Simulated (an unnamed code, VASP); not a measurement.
# NbAs: VASP beside the unnamed code

POSCAR

```
NbAs
1.0
   -1.7485611571      1.7485611571      5.9168509183
    1.7485611571     -1.7485611571      5.9168509183
    1.7485611571      1.7485611571     -5.9168509183
Nb As
2 2
Direct
    0.5000000000      0.0000000000      0.5000000000
    0.7500000000      0.7500000000      0.0000000000
    0.9160000000      0.4160000000      0.5000000000
    0.1660000000      0.1660000000      0.0000000000
```

The input INCAR.step1:

```
PREC = Accurate ; ENCUT = 520
ISMEAR = -1 ; SIGMA = 0.05
LREAL = F ; LASPH = T
NELM = 80 ; NBANDS = 26
GGA = PE ; ALGO = Normal
EDIFF = 1E-4 ; LWAVE = T
LCHARG = F
```

File INCAR.step2:

```
PREC = Accurate ; ENCUT = 520
EDIFF = 1E-7 ; ISMEAR = -1
SIGMA = 0.05 ; LREAL = F
LASPH = T ; NELM = 80
ALGO = Normal ; ISIF = 2
LWAVE = F ; LCHARG = F
METAGGA = R2SCAN ; LMIXTAU = T
NBANDS = 26 ; ISTART = 1
```

KPOINTS

```
regular mesh
0
Gamma
  11 11 11
```

The input input.yaml:

```yaml
crystal:
  lattice:
    - [-1.7485611571, 1.7485611571, 5.9168509183]
    - [1.7485611571, -1.7485611571, 5.9168509183]
    - [1.7485611571, 1.7485611571, -5.9168509183]
  atoms:
    - { symbol: Nb, position: [0.5, 0.0, 0.5] }
    - { symbol: Nb, position: [0.75, 0.75, 0.0] }
    - { symbol: As, position: [0.916, 0.416, 0.5] }
    - { symbol: As, position: [0.166, 0.166, 0.0] }
hamiltonian:
  xc: r2scan
  pseudopotentials: { kind: paw }
kpoints:
  mp_grid: { grid: [11, 11, 11] }
scf:
  occupations: { method: fermi_dirac, width: 0.05 }
output:
  forces: true
  stress: true
  eigenvalues: true
  write_density: true
  write_potential: true
  elf: true
  volumetric_format: npy
```

Alike in both runs: task single point; functional r2SCAN; k mesh 11 × 11 × 11; occupations fermi-dirac, width 0.05 eV; no spin polarisation.

|  | VASP | unnamed code |
| --- | --- | --- |
| version | VASP 6.6.1 | unnamed code |
| potentials or method | VASP PAW PBE potentials, release 64 (Nb_sv, As) | unnamed-code PAW |
| plane-wave cutoff (eV) | 520 | 500 |
| valence electrons in the cell | 36 | 56 |

The unnamed code gave:

* gap on the k mesh at the Fermi level (eV): none
* pressure (GPa): -4.6
* traceless stress, the component that is largest in VASP (GPa): 1.51
* rms of the force components (eV/Å): 0.134

Q: What did VASP give for the same quantities?

A: gap on the k mesh at the Fermi level (eV): none; pressure (GPa): -4.7; traceless stress, the component that is largest in VASP (GPa): 1.50; rms of the force components (eV/Å): 0.134.

VASP's potentials were made for PBE, not for r2SCAN. Atom by atom the forces differ by 0.000 eV/Å (rms over components). A gap of «none» marks a metal or a gap that the smearing closes. VASP's potentials hold 36 valence electrons a cell and the unnamed code's 56, so a difference there can come from the potentials and not from the codes.

Cost of the runs:

|  | VASP | unnamed code |
| --- | --- | --- |
| wall time | not given | 112 s |
| run on | 1 core | 2 threads |
| processor | Intel Xeon Platinum 8488C (Sapphire Rapids) | Intel Xeon at 2.5 GHz (Skylake/Cascade Lake) |
| launch command | `mpirun -np 1 vasp_std > vasp.out` | `dft run input.yaml --threads 2 --pin off --max-ram 5632MiB --backend cpu --events-out ev --progress --plain --runs-dir out` |

Each run was timed once on a host shared with other jobs, which can slow it. A run may also have computed things that aren't shown. The unnamed code was a development build. These times show the scale of the cost.
